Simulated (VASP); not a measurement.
# TiCdO6 (R-3) in VASP: single point with LDA

Aim: the single point of TiCdO6 with LDA.

Everything below comes from runs of VASP 6.6.1. Logs are shortened: lines on timing, memory, paths and dates and some standing lists are left out, and cuts for length are marked.

## (1) The cell of the first run

It takes space group R-3 (No. 148, trigonal). Conventional cell: a = 5.425 Å, b = 5.425 Å, c = 9.816 Å, α = 90.00°, β = 90.00°, γ = 120.00°. O (site symmetry 1) has 1 O at 1.41 Å and 1 Ti at 1.91 Å within 2.0 Å. Within 3.2 Å of Cd (site symmetry -3) lie 18 O at 2.38 to 3.17 Å. Ti (site symmetry -3) has 6 O at 1.91 Å within 2.5 Å.

## (2) Single point, LDA

INCAR

```
PREC = Accurate
ENCUT = 520
EDIFF = 1E-7
ISMEAR = -1
SIGMA = 0.0183
LREAL = False
LASPH = True
NELM = 100
ALGO = Fast
ISIF = 2
LWAVE = False
LCHARG = False
GGA = CA
NBANDS = 40
```

KPOINTS

```
Automatic mesh
0
Gamma
  4 4 4
```

POSCAR

```
TiCdO6
1.0
    5.4254653657     -0.0000003088     -0.0000002020
   -2.7127324154      4.6985909885     -0.0000000740
   -2.7127324719      1.5661972210      3.2721090861
O Cd Ti
6 1 1
Direct
    0.4829698836      0.9355780740      0.1779866500
    0.0644219260      0.3694051596      0.1779866500
    0.6305948404      0.5170301164      0.1779866500
    0.5170301164      0.0644219260      0.8220133500
    0.9355780740      0.6305948404      0.8220133500
    0.3694051596      0.4829698836      0.8220133500
    0.0000000000      0.0000000000      0.0000000000
    0.5000000000      0.5000000000      0.5000000000
```

Potentials or basis: VASP PAW LDA potentials, release 64 (O, Cd, Ti_sv).

Run with:

```
$ cat potpaw_LDA.64/O/POTCAR potpaw_LDA.64/Cd/POTCAR potpaw_LDA.64/Ti_sv/POTCAR > POTCAR
$ mpirun -np 1 vasp_std > vasp.out
```

OUTCAR:

```text
PREC = Accurate
   ENCUT = 520
   EDIFF = 1E-7
   ISMEAR = -1
   LREAL = False
   LASPH = True
   NELM = 100
   ISIF = 2
   GGA = CA

 ion  position               nearest neighbor table
   1  0.483  0.936  0.178-   4 1.41   8 1.91   7 2.38
   2  0.064  0.369  0.178-   5 1.41   8 1.91   7 2.38
   3  0.631  0.517  0.178-   6 1.41   8 1.91   7 2.38
   4  0.517  0.064  0.822-   1 1.41   8 1.91   7 2.38
   5  0.936  0.631  0.822-   2 1.41   8 1.91   7 2.38
   6  0.369  0.483  0.822-   3 1.41   8 1.91   7 2.38
   7  0.000  0.000  0.000-   1 2.38   4 2.38   3 2.38   6 2.38   5 2.38   2 2.38
   8  0.500  0.500  0.500-   1 1.91   4 1.91   3 1.91   6 1.91   5 1.91   2 1.91

  LATTYP: Found a trigonal (rhomboedric) cell.
 ALAT       =     4.5297449233
 COS(alpha) =     0.2827071507

  Lattice vectors:

 A1 = (  -0.0000000565,  -3.1323937675,   3.2721091601)
 A2 = (   2.7127328938,   1.5661969122,   3.2721088841)
 A3 = (  -2.7127324719,   1.5661972210,   3.2721090861)

Analysis of symmetry for initial positions (statically):
=====================================================================
 Subroutine PRICEL returns:
 Original cell was already a primitive cell.

 Routine SETGRP: Setting up the symmetry group for a
 trigonal (rhombohedral) supercell.

 Subroutine GETGRP returns: Found  6 space group operations
 (whereof  6 operations were pure point group operations)
 out of a pool of 12 trial point group operations.

The static configuration has the point symmetry S_6 .

Analysis of symmetry for dynamics (positions and initial velocities):
=====================================================================
 Subroutine PRICEL returns:
 Original cell was already a primitive cell.

 Routine SETGRP: Setting up the symmetry group for a
 trigonal (rhombohedral) supercell.

 Subroutine GETGRP returns: Found  6 space group operations
 (whereof  6 operations were pure point group operations)
 out of a pool of 12 trial point group operations.

The dynamic configuration has the point symmetry S_6 .

 Subroutine INISYM returns: Found  6 space group operations
 (whereof  6 operations are pure point group operations),
 and found     1 'primitive' translations

----------------------------------------------------------------------------------------

                                     Primitive cell

  volume of cell :      83.4127

  direct lattice vectors                    reciprocal lattice vectors
     5.425465366 -0.000000309 -0.000000202     0.184315996  0.106414878  0.101871085
    -2.712732415  4.698590989 -0.000000074     0.000000008  0.212829765 -0.101871104
    -2.712732472  1.566197221  3.272109086     0.000000011  0.000000011  0.305613287

  length of vectors
     5.425465366  5.425465366  4.529744923     0.235953874  0.235953874  0.305613287

  position of ions in fractional coordinates (direct lattice)
     0.482969884  0.935578074  0.177986650
     0.064421926  0.369405160  0.177986650
     0.630594840  0.517030116  0.177986650
     0.517030116  0.064421926  0.822013350
     0.935578074  0.630594840  0.822013350
     0.369405160  0.482969884  0.822013350
     0.000000000  0.000000000  0.000000000
     0.500000000  0.500000000  0.500000000

  ion indices of the primitive-cell ions
   primitive index   ion index
                 1           1
                 2           2
                 3           3
                 4           4
                 5           5
                 6           6
                 7           7
                 8           8

----------------------------------------------------------------------------------------

 KPOINTS: Automatic mesh

Automatic generation of k-mesh.
 Grid dimensions read from file:
 generate k-points for:    4    4    4

 Generating k-lattice:

  Cartesian coordinates                     Fractional coordinates (reciprocal lattice)
     0.046078999  0.026603719  0.025467771     0.250000000 -0.000000000  0.000000000
     0.000000002  0.053207441 -0.025467776    -0.000000000  0.250000000  0.000000000
     0.000000003  0.000000003  0.076403322     0.000000000  0.000000000  0.250000000

  Length of vectors
     0.058988468  0.058988468  0.076403322

  Shift w.r.t. Gamma in fractional coordinates (k-lattice)
     0.000000000  0.000000000  0.000000000

 Subroutine IBZKPT returns following result:
 ===========================================

 Found     14 irreducible k-points:

 Following reciprocal coordinates:
            Coordinates               Weight
  0.000000  0.000000  0.000000      1.000000
  0.250000  0.000000 -0.000000      6.000000
  0.500000  0.000000 -0.000000      3.000000
  0.250000  0.250000 -0.000000      6.000000
  0.500000  0.250000 -0.000000      6.000000
  0.500000  0.250000  0.500000      6.000000
 -0.250000  0.250000  0.000000      6.000000
  0.500000  0.500000 -0.000000      3.000000
  0.000000 -0.000000  0.250000      2.000000
  0.250000 -0.000000  0.250000      6.000000
  0.500000  0.000000  0.250000      6.000000
  0.250000  0.500000  0.250000      6.000000
  0.250000 -0.250000  0.250000      6.000000
  0.000000 -0.000000  0.500000      1.000000
   k-points           NKPTS =     14   k-points in BZ     NKDIM =     14   number of bands    NBANDS=     40
   number of dos      NEDOS =    301   number of ions     NIONS =      8
   total plane-waves  NPLWV =  57600
   dimension x,y,z NGX =    40 NGY =   40 NGZ =   36
   dimension x,y,z NGXF=    80 NGYF=   80 NGZF=   72
   ions per type =               6   1   1
   NGX,Y,Z   is equivalent  to a cutoff of  12.26, 12.26, 13.21 a.u.
   NGXF,Y,Z  is equivalent  to a cutoff of  24.51, 24.51, 26.42 a.u.
 SYSTEM =  unknown system
   PREC   = accura    normal or accurate (medium, high low for compatibility)
   ISTART =      0    job   : 0-new  1-cont  2-samecut
   ICHARG =      2    charge: 1-file 2-atom 10-const
   ISPIN  =      1    spin polarized calculation?
   LNONCOLLINEAR =      F non collinear calculations
   LSORBIT =      F    spin-orbit coupling
   LASPH  =      T    aspherical Exc in radial PAW
   ENCUT  =  520.0 eV  38.22 Ry    6.18 a.u.  10.09 10.09  8.42*2*pi/ulx,y,z
   NELM   =    100;   NELMIN=  2; NELMDL= -5     # of ELM steps
   EDIFF  = 0.1E-06   stopping-criterion for ELM
   LREAL  =      F    real-space projection
   EDIFFG = 0.1E-05   stopping-criterion for IOM
   NSW    =      0    number of steps for IOM
   IBRION =     -1    ionic relax: 0-MD 1-quasi-New 2-CG
   NFREE  =      0    steps in history (QN), initial steepest desc. (CG)
   ISIF   =      2    stress and relaxation
   ISYM   =      2    0-nonsym 1-usesym 2-fastsym
   POTIM  = 0.5000    time-step for ionic-motion
   TEBEG  =    0.0;   TEEND  =   0.0 temperature during run
   PSTRESS=    0.0 pullay stress
   NELECT =      60.0000    total number of electrons
   NUPDOWN=      -1.0000    fix difference up-down
   EMIN   =  10.00;   EMAX   =-10.00  energy-range for DOS
   EFERMI =   0.00;   METHOD = LEGACY
   ISMEAR =    -1;   SIGMA  =   0.02  broadening in eV -4-tet -1-fermi 0-gaus
   EFERMI_NEDOS =   21; number of points for ismear=-14 and -15
   IALGO  =     68    algorithm
   IMIX   =      4    mixing-type and parameters
     AMIX     =   0.40;   BMIX     =  1.00
     AMIX_MAG =   1.60;   BMIX_MAG =  1.00
  volume/ion in A,a.u.               =      10.43        70.36
  Fermi-wavevector in a.u.,A,eV,Ry     =   1.466835  2.771915 29.274342  2.151603
  Thomas-Fermi vector in A             =   2.582525
   LORBIT       =      0    0 simple, 1 ext, 2 COOP (PROOUT), +10 PAW based schemes
   GGA     = CA    functional components
   LHFCALC =     F    Hartree Fock is set to
   AEXX    =    0.0000 exact exchange contribution
   IVDW    =     0    specifies the selected vdW correction
   LEPSILON=     F    determine dielectric tensor
   LRPA    =     F    only Hartree local field effects (RPA)
 non-spin polarized calculation
 RMM-DIIS sequential band-by-band and
  energy-cutoff  :      520.00
  volume of cell :       83.41
 maximum number of plane-waves:      2257
   NGX = 21   NGY = 21   NGZ = 17

 number of electron      60.0000005 magnetization

 Free energy of the ion-electron system (eV)
  ---------------------------------------------------
  ext. energy  EPLUGINS =         0.00000000
  ---------------------------------------------------
  free energy    TOTEN  =       -52.37398399 eV

  energy without entropy =      -52.37398399  energy(sigma->0) =      -52.37398399

 E-fermi :   3.7781     XC(G=0): -11.8236

 val. band max:        3.3283182597   @ k =   0.0000  -0.0000   0.5000
 cond. band min:       5.0862481122   @ k =   0.0000  -0.0000   0.5000
 fundamental gap:      1.7579298525
 Fermi energy:         3.7780539102

 k-point     1 :       0.0000    0.0000    0.0000
  band No.  band energies     occupation
      1     -52.5503      2.00000
      2     -29.3456      2.00000
      3     -29.3456      2.00000
      4     -29.3037      2.00000
      5     -19.3248      2.00000
      6     -18.4851      2.00000
[... 32 lines left out ...]
     39      10.1695      0.00000
     40      10.2853      0.00000

 k-point     2 :       0.2500    0.0000   -0.0000
  band No.  band energies     occupation
      1     -52.5501      2.00000
      2     -29.3590      2.00000
      3     -29.3454      2.00000
      4     -29.3106      2.00000
      5     -19.1788      2.00000
      6     -18.4779      2.00000
[... 32 lines left out ...]
     39      10.1872      0.00000
     40      10.5485      0.00000

 k-point     3 :       0.5000    0.0000   -0.0000
  band No.  band energies     occupation
      1     -52.5500      2.00000
      2     -29.3755      2.00000
      3     -29.3451      2.00000
      4     -29.3141      2.00000
      5     -19.0248      2.00000
      6     -18.4683      2.00000
[... 423 lines left out ...]
  band No.  band energies     occupation
      1     -52.5495      2.00000
      2     -29.3764      2.00000
      3     -29.3708      2.00000
      4     -29.3447      2.00000
      5     -18.7576      2.00000
      6     -18.4198      2.00000
[... 32 lines left out ...]
     39       9.9875      0.00000
     40      11.4707      0.00000

 k-point    14 :       0.0000   -0.0000    0.5000
  band No.  band energies     occupation
      1     -52.5493      2.00000
      2     -29.3759      2.00000
      3     -29.3759      2.00000
      4     -29.3590      2.00000
      5     -18.7547      2.00000
      6     -18.2436      2.00000
[... 32 lines left out ...]
     39       9.8144      0.00000
     40      11.8648      0.00000

------------------------ aborting loop because EDIFF is reached ----------------------------------------

  FORCE on cell =-STRESS in cart. coord.  units (eV):
  Direction    XX          YY          ZZ          XY          YZ          ZX
  --------------------------------------------------------------------------------------
  -------------------------------------------------------------------------------------
  Total        3.3055723      3.3055723      3.9023409      0.0000000      0.0000000      0.0000000
  in kB       63.4928541     63.4928541     74.9554808      0.0000002      0.0000004      0.0000004
  external PRESSURE =      67.3137297 kB  Pullay stress =       0.0000000 kB

 VOLUME and BASIS-vectors are now :
 -----------------------------------------------------------------------------
  energy-cutoff  :      520.00
  volume of cell :       83.41
      direct lattice vectors                 reciprocal lattice vectors
     5.425465366 -0.000000309 -0.000000202     0.184315996  0.106414878  0.101871085
    -2.712732415  4.698590989 -0.000000074     0.000000008  0.212829765 -0.101871104
    -2.712732472  1.566197221  3.272109086     0.000000011  0.000000011  0.305613287

 POSITION                                       TOTAL-FORCE (eV/Angst)
 -----------------------------------------------------------------------------------
     -0.40047      4.67466      0.58239        -0.185638      0.016281      0.277619
     -1.13541      2.01445      0.58239         0.078719     -0.168908      0.277619
      1.53588      2.70808      0.58239         0.106919      0.152627      0.277619
      0.40047      1.59013      2.68972         0.185638     -0.016281     -0.277619
      1.13541      4.25034      2.68972        -0.078719      0.168908     -0.277619
     -1.53588      3.55671      2.68972        -0.106919     -0.152627     -0.277619
      0.00000      0.00000      0.00000         0.000000     -0.000000     -0.000000
      0.00000      3.13239      1.63605         0.000000     -0.000000     -0.000000
 -----------------------------------------------------------------------------------
    total drift:                                0.000000     -0.000000     -0.000000

  FREE ENERGIE OF THE ION-ELECTRON SYSTEM (eV)
  ---------------------------------------------------
  free  energy   TOTEN  =       -52.3739839926 eV

  energy  without entropy=      -52.3739839926  energy(sigma->0) =      -52.37398399
```

Run time: 81 s. Hardware: 1 thread of Intel Xeon Platinum 8488C (Sapphire Rapids), shared host; peak memory 0.21 GiB.

Results:

* Free energy: -52.3740 eV
* Pressure: 6.7 GPa
* Largest force: 0.334 eV/Å
* Band gap on the k mesh: 1.76 eV

Forces on the atoms (eV/Å):
```
O   -0.186  0.016  0.278
O    0.079 -0.169  0.278
O    0.107  0.153  0.278
O    0.186 -0.016 -0.278
O   -0.079  0.169 -0.278
O   -0.107 -0.153 -0.278
Cd   0.000  0.000  0.000
Ti   0.000  0.000  0.000
```

Stress tensor (GPa, compression positive):
```
6.35 0.00 0.00
0.00 6.35 0.00
0.00 0.00 7.50
```

Caveat: the cell stands under pressure.
